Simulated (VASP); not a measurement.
The system is WC4.

```
W C
1.0
     2.50353    0.00000    0.00000
    -1.25177    2.16812    0.00000
     0.00000    0.00000   11.45129
W C
1 4
Cartesian
  0.0000 0.0000 0.0000
  1.2518 0.7227 3.9960
  0.0000 1.4454 3.9960
  0.0000 1.4454 7.4553
  1.2518 0.7227 7.4553
```

| Quantity | Value |
| --- | --- |
| Program | VASP 6.6.1 |
| Task | relaxation of cell and atoms |
| Functional | PBE |
| Potentials or basis | VASP PAW PBE potentials, release 64 (W_sv, C) |
| Cutoff | 600 eV |
| k mesh | 6 × 6 × 2 |
| Occupations | gaussian, width 0.1 eV |
| Spin | no spin polarisation |

At the start: pressure 1.4 GPa; volume 12.43 Å³/atom.

How do energy, volume and symmetry change on relaxing?

Over 7 steps the energy falls by 8.2 meV/atom and the volume is 13.55 Å³/atom (+9.0 %); space group P6/mmm (No. 191, to 0.1 Å) before and after.

The path:
| step | energy change (eV) | largest force (eV/Å) | pressure (GPa) | volume (Å³) |
| --- | --- | --- | --- | --- |
| 1 | 0.0000 | 0.0141 | 1.36 | 62.16 |
| 2 | -0.0045 | 0.0139 | -0.96 | 63.11 |
| 3 | -0.0045 | 0.0139 | -0.85 | 63.06 |
| 4 | -0.0074 | 0.0139 | -0.80 | 63.28 |
| 5 | -0.0154 | 0.0138 | -0.65 | 63.92 |
| 6 | -0.0277 | 0.0134 | -0.33 | 65.20 |
| 7 | -0.0412 | 0.0118 | 0.38 | 67.75 |

Final structure:
```
CELL_PARAMETERS angstrom
2.50519 0.00000 0.00000
-1.25260 2.16956 0.00000
0.00000 0.00000 12.46474
ATOMIC_POSITIONS crystal
W 0.00000 0.00000 0.00000
C 0.66667 0.33333 0.34959
C 0.33333 0.66667 0.34959
C 0.33333 0.66667 0.65041
C 0.66667 0.33333 0.65041
```

Caveat: the k points lie up to 0.48 Å⁻¹ apart in the final cell, too coarse for converged energies and pressures of a metal.

The PBE cell relaxation behind this (5 atoms in its input) needed 83 s of wall time on one MPI rank of Intel Xeon (Emerald Rapids). The command was `mpirun -np 1 vasp_std > vasp.out`. The host was shared with other jobs.
